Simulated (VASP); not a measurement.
# Mg in VASP: single point with PBEsol+D3(BJ)

Aim: the single point of Mg with PBEsol+D3(BJ).

Program: VASP 6.6.1. These are calculated values, not measurements. Logs are shortened: lines on timing, memory, paths and dates and some standing lists are left out, and cuts for length are marked.

**1. The cell of the first run**

The cell holds a slab with vacuum, 6 atoms: a = 3.117 Å, b = 3.117 Å, c = 32.673 Å, α = 90.00°, β = 90.00°, γ = 120.00°.

**2. Single point, PBEsol+D3(BJ)**

Contents of INCAR:

```
PREC = Accurate
ENCUT = 520
EDIFF = 1E-6
ISMEAR = 1
SIGMA = 0.1
LREAL = F
LASPH = T
NELM = 120
ALGO = Normal
ISIF = 2
LWAVE = F
LCHARG = F
LDIPOL = T
IDIPOL = 3
DIPOL = 0.5 0.5 0.412
GGA = PS
IVDW = 12
NBANDS = 15
GGA_COMPAT = F
NELMDL = -8
```

Contents of KPOINTS:

```
regular mesh
0
Gamma
  12 12 1
```

Contents of POSCAR:

```
Mg
1.0
    3.1168847833      0.0000000000      0.0000000000
   -1.5584423917      2.6993014030      0.0000000000
    0.0000000000      0.0000000000     32.6726126335
Mg
6
Direct
    0.3333333333      0.6666666667      0.2142467172
    0.6666666667      0.3333333333      0.2946126777
    0.3333333333      0.6666666667      0.3727862908
    0.6666666667      0.3333333333      0.4510140884
    0.3333333333      0.6666666667      0.5291858900
    0.6666666667      0.3333333333      0.6081026642
```

Potentials or basis: VASP PAW PBE potentials, release 64 (Mg).

The run is started by

```
$ cat potpaw_PBE.64/Mg/POTCAR > POTCAR
$ mpirun -np 1 vasp_std > vasp.out
```

OUTCAR:

```text
PREC = Accurate
   ENCUT = 520
   EDIFF = 1E-6
   ISMEAR = 1
   LREAL = F
   LASPH = T
   NELM = 120
   ISIF = 2
   GGA = PS
   IVDW = 12
   NELMDL = -8
 IVDW          = 12

 ion  position               nearest neighbor table
   1  0.333  0.667  0.214-   2 3.18   2 3.18   2 3.18
   2  0.667  0.333  0.295-   3 3.12   3 3.12   3 3.12   1 3.18   1 3.18   1 3.18
   3  0.333  0.667  0.373-   2 3.12   2 3.12   2 3.12   4 3.13   4 3.13   4 3.13
   4  0.667  0.333  0.451-   5 3.12   5 3.12   5 3.12   3 3.13   3 3.13   3 3.13
   5  0.333  0.667  0.529-   4 3.12   4 3.12   4 3.12   6 3.14   6 3.14   6 3.14
   6  0.667  0.333  0.608-   5 3.14   5 3.14   5 3.14

  LATTYP: Found a hexagonal cell.
 ALAT       =     3.1168847833
 C/A-ratio  =    10.4824576156

  Lattice vectors:

 A1 = (   3.1168847833,   0.0000000000,   0.0000000000)
 A2 = (  -1.5584423917,   2.6993014030,   0.0000000000)
 A3 = (   0.0000000000,   0.0000000000,  32.6726126335)

Analysis of symmetry for initial positions (statically):
=====================================================================
 Subroutine PRICEL returns:
 Original cell was already a primitive cell.

 Routine SETGRP: Setting up the symmetry group for a
 hexagonal supercell.

 Subroutine GETGRP returns: Found  6 space group operations
 (whereof  6 operations were pure point group operations)
 out of a pool of 24 trial point group operations.

The static configuration has the point symmetry C_3v.

Analysis of symmetry for dynamics (positions and initial velocities):
=====================================================================
 Subroutine PRICEL returns:
 Original cell was already a primitive cell.

 Routine SETGRP: Setting up the symmetry group for a
 hexagonal supercell.

 Subroutine GETGRP returns: Found  6 space group operations
 (whereof  6 operations were pure point group operations)
 out of a pool of 24 trial point group operations.

The dynamic configuration has the point symmetry C_3v.

 Subroutine INISYM returns: Found  6 space group operations
 (whereof  6 operations are pure point group operations),
 and found     1 'primitive' translations

----------------------------------------------------------------------------------------

                                     Primitive cell

  volume of cell :     274.8881

  direct lattice vectors                    reciprocal lattice vectors
     3.116884783  0.000000000  0.000000000     0.320833162  0.185233112  0.000000000
    -1.558442392  2.699301403  0.000000000     0.000000000  0.370466225  0.000000000
     0.000000000  0.000000000 32.672612634     0.000000000  0.000000000  0.030606674

  length of vectors
     3.116884783  3.116884783 32.672612634     0.370466225  0.370466225  0.030606674

  position of ions in fractional coordinates (direct lattice)
     0.333333333  0.666666667  0.214246717
     0.666666667  0.333333333  0.294612678
     0.333333333  0.666666667  0.372786291
     0.666666667  0.333333333  0.451014088
     0.333333333  0.666666667  0.529185890
     0.666666667  0.333333333  0.608102664

  ion indices of the primitive-cell ions
   primitive index   ion index
                 1           1
                 2           2
                 3           3
                 4           4
                 5           5
                 6           6

----------------------------------------------------------------------------------------

 KPOINTS: regular mesh

Automatic generation of k-mesh.
 Grid dimensions read from file:
 generate k-points for:   12   12    1

 Generating k-lattice:

  Cartesian coordinates                     Fractional coordinates (reciprocal lattice)
     0.026736097  0.015436093  0.000000000     0.083333333  0.000000000  0.000000000
     0.000000000  0.030872185  0.000000000     0.000000000  0.083333333  0.000000000
     0.000000000  0.000000000  0.030606674     0.000000000  0.000000000  1.000000000

  Length of vectors
     0.030872185  0.030872185  0.030606674

  Shift w.r.t. Gamma in fractional coordinates (k-lattice)
     0.000000000  0.000000000  0.000000000

 Subroutine IBZKPT returns following result:
 ===========================================

 Found     19 irreducible k-points:

 Following reciprocal coordinates:
            Coordinates               Weight
  0.000000  0.000000  0.000000      1.000000
  0.083333 -0.000000  0.000000      6.000000
  0.166667  0.000000  0.000000      6.000000
  0.250000 -0.000000  0.000000      6.000000
  0.333333  0.000000  0.000000      6.000000
  0.416667  0.000000  0.000000      6.000000
[... 11 lines left out ...]
  0.333333  0.250000  0.000000     12.000000
  0.333333  0.333333  0.000000      2.000000
   k-points           NKPTS =     19   k-points in BZ     NKDIM =     19   number of bands    NBANDS=     15
   number of dos      NEDOS =    301   number of ions     NIONS =      6
   total plane-waves  NPLWV = 144000
   dimension x,y,z NGX =    24 NGY =   24 NGZ =  250
   dimension x,y,z NGXF=    48 NGYF=   48 NGZF=  500
   ions per type =               6
   NGX,Y,Z   is equivalent  to a cutoff of  12.80, 12.80, 12.72 a.u.
   NGXF,Y,Z  is equivalent  to a cutoff of  25.60, 25.60, 25.44 a.u.
 SYSTEM =  unknown system
   PREC   = accura    normal or accurate (medium, high low for compatibility)
   ISTART =      0    job   : 0-new  1-cont  2-samecut
   ICHARG =      2    charge: 1-file 2-atom 10-const
   ISPIN  =      1    spin polarized calculation?
   LNONCOLLINEAR =      F non collinear calculations
   LSORBIT =      F    spin-orbit coupling
   LASPH  =      T    aspherical Exc in radial PAW
   ENCUT  =  520.0 eV  38.22 Ry    6.18 a.u.   5.80  5.80 60.75*2*pi/ulx,y,z
   NELM   =    120;   NELMIN=  2; NELMDL= -8     # of ELM steps
   EDIFF  = 0.1E-05   stopping-criterion for ELM
   LREAL  =      F    real-space projection
   EDIFFG = 0.1E-04   stopping-criterion for IOM
   NSW    =      0    number of steps for IOM
   IBRION =     -1    ionic relax: 0-MD 1-quasi-New 2-CG
   NFREE  =      0    steps in history (QN), initial steepest desc. (CG)
   ISIF   =      2    stress and relaxation
   ISYM   =      2    0-nonsym 1-usesym 2-fastsym
   POTIM  = 0.5000    time-step for ionic-motion
   TEBEG  =    0.0;   TEEND  =   0.0 temperature during run
   PSTRESS=    0.0 pullay stress
   NELECT =      12.0000    total number of electrons
   NUPDOWN=      -1.0000    fix difference up-down
   EMIN   =  10.00;   EMAX   =-10.00  energy-range for DOS
   EFERMI =   0.00;   METHOD = LEGACY
   ISMEAR =     1;   SIGMA  =   0.10  broadening in eV -4-tet -1-fermi 0-gaus
   EFERMI_NEDOS =   21; number of points for ismear=-14 and -15
   IALGO  =     38    algorithm
   IMIX   =      4    mixing-type and parameters
     AMIX     =   0.40;   BMIX     =  1.00
     AMIX_MAG =   1.60;   BMIX_MAG =  1.00
  volume/ion in A,a.u.               =      45.81       309.17
  Fermi-wavevector in a.u.,A,eV,Ry     =   0.576434  1.089303  4.520898  0.332277
  Thomas-Fermi vector in A             =   1.618933
   LORBIT       =      0    0 simple, 1 ext, 2 COOP (PROOUT), +10 PAW based schemes
   GGA     = PS    functional components
   LHFCALC =     F    Hartree Fock is set to
   AEXX    =    0.0000 exact exchange contribution
   IVDW    =    12    specifies the selected vdW correction
   LEPSILON=     F    determine dielectric tensor
   LRPA    =     F    only Hartree local field effects (RPA)
 non-spin polarized calculation
 Methfessel and Paxton  Order N= 1 SIGMA  =   0.10
  energy-cutoff  :      520.00
  volume of cell :      274.89
 maximum number of plane-waves:      7442
 NGX is ok and might be reduce to    24

 dipolmoment           0.000000      0.000000     -0.000461 electrons x Angstroem

 number of electron      12.0000000 magnetization

 dipolmoment           0.000000      0.000000      0.000516 electrons x Angstroem

 Free energy of the ion-electron system (eV)
  ---------------------------------------------------
  ext. energy  EPLUGINS =         0.00000000
  ---------------------------------------------------
  free energy    TOTEN  =        -9.64073329 eV

  energy without entropy =       -9.63777232  energy(sigma->0) =       -9.63974630

 E-fermi :  -0.5665     XC(G=0):  -4.6584

 val. band max:       -0.5822219005   @ k =   0.2500   0.1667   0.0000
 cond. band min:      -0.5507514802   @ k =   0.3333   0.1667   0.0000
 fundamental gap:      0.0314704202
 Fermi energy:        -0.5665391523

 k-point     1 :       0.0000    0.0000    0.0000
  band No.  band energies     occupation
      1      -7.6128      2.00000
      2      -7.1847      2.00000
      3      -6.5295      2.00000
      4      -5.6391      2.00000
      5      -4.5075      2.00000
      6      -3.1181      2.00000
      7      -1.9201      2.00000
      8      -0.1779     -0.00000
      9       1.3189     -0.00000
     10       2.4990      0.00000
     11       3.0257      0.00000
     12       3.6996      0.00000
     13       3.7054      0.00000
     14       5.0368      0.00000
     15       5.0991      0.00000
[... 307 lines left out ...]
 k-point    19 :       0.3333    0.3333    0.0000
  band No.  band energies     occupation
      1      -1.0875      2.00000
      2      -0.9674      2.00000
      3      -0.9628      2.00000
      4      -0.6976      2.06888
      5      -0.6329      1.89322
      6      -0.6208      1.78499
      7      -0.1170     -0.00000
      8      -0.1021     -0.00000
      9      -0.0885     -0.00000
     10       0.7086     -0.00000
     11       1.5616      0.00000
     12       1.5678      0.00000
     13       1.7479      0.00000
     14       2.4784      0.00000
     15       2.4789      0.00000

------------------------ aborting loop because EDIFF is reached ----------------------------------------

 vacuum level on the upper side and lower side of the slab       (xc-potential included)        -0.003        -0.015

 Edisp (eV)   -1.38195

 E8    (eV) :    -0.9303

  FORCE on cell =-STRESS in cart. coord.  units (eV):
  Direction    XX          YY          ZZ          XY          YZ          ZX
  --------------------------------------------------------------------------------------
  -------------------------------------------------------------------------------------
  Total      -0.78523    -0.78523    -0.40482     0.00000    -0.00000    -0.00000
  in kB      -4.57671    -4.57671    -2.35947     0.00000    -0.00000    -0.00000
  external pressure =       -3.84 kB  Pullay stress =        0.00 kB

 VOLUME and BASIS-vectors are now :
 -----------------------------------------------------------------------------
  energy-cutoff  :      520.00
  volume of cell :      274.89
      direct lattice vectors                 reciprocal lattice vectors
     3.116884783  0.000000000  0.000000000     0.320833162  0.185233112  0.000000000
    -1.558442392  2.699301403  0.000000000     0.000000000  0.370466225  0.000000000
     0.000000000  0.000000000 32.672612634     0.000000000  0.000000000  0.030606674

 POSITION                                       TOTAL-FORCE (eV/Angst)
 -----------------------------------------------------------------------------------
     -0.00000      1.79953      7.00000        -0.000000      0.000000      0.033989
      1.55844      0.89977      9.62577         0.000000      0.000000      0.014011
     -0.00000      1.79953     12.17990         0.000000     -0.000000      0.003515
      1.55844      0.89977     14.73581        -0.000000      0.000000     -0.001231
     -0.00000      1.79953     17.28989         0.000000      0.000000     -0.079445
      1.55844      0.89977     19.86830        -0.000000      0.000000      0.029160
 -----------------------------------------------------------------------------------
    total drift:                                0.000000     -0.000000      0.000013

  FREE ENERGIE OF THE ION-ELECTRON SYSTEM (eV)
  ---------------------------------------------------
  free  energy   TOTEN  =       -11.0226877855 eV

  energy  without entropy=      -11.0197268213  energy(sigma->0) =      -11.02170080

 vacuum level on the upper side and lower side of the slab         3.099         3.088
```

Run time: 3.1 min. Hardware: 1 thread of Intel Xeon 8259CL, shared host; peak memory 0.4 GiB.

Results:

```yaml
Free_energy: -11.0227 eV
Largest_force: 0.079 eV/Å
Band_gap_on_the_k_mesh: zero (bands 6 and 7 overlap by 2.12 eV)
Dispersion_energy_per_atom: -0.230 eV
```

Forces on the atoms (eV/Å):
```
Mg   0.000  0.000  0.034
Mg   0.000  0.000  0.014
Mg   0.000  0.000  0.004
Mg   0.000  0.000 -0.001
Mg   0.000  0.000 -0.079
Mg   0.000  0.000  0.029
```

Caveat: the PAW data sets were made with another functional, which shifts forces and pressure a little.

The gap in the log of VASP goes by the Fermi energy; the results here count the filled bands.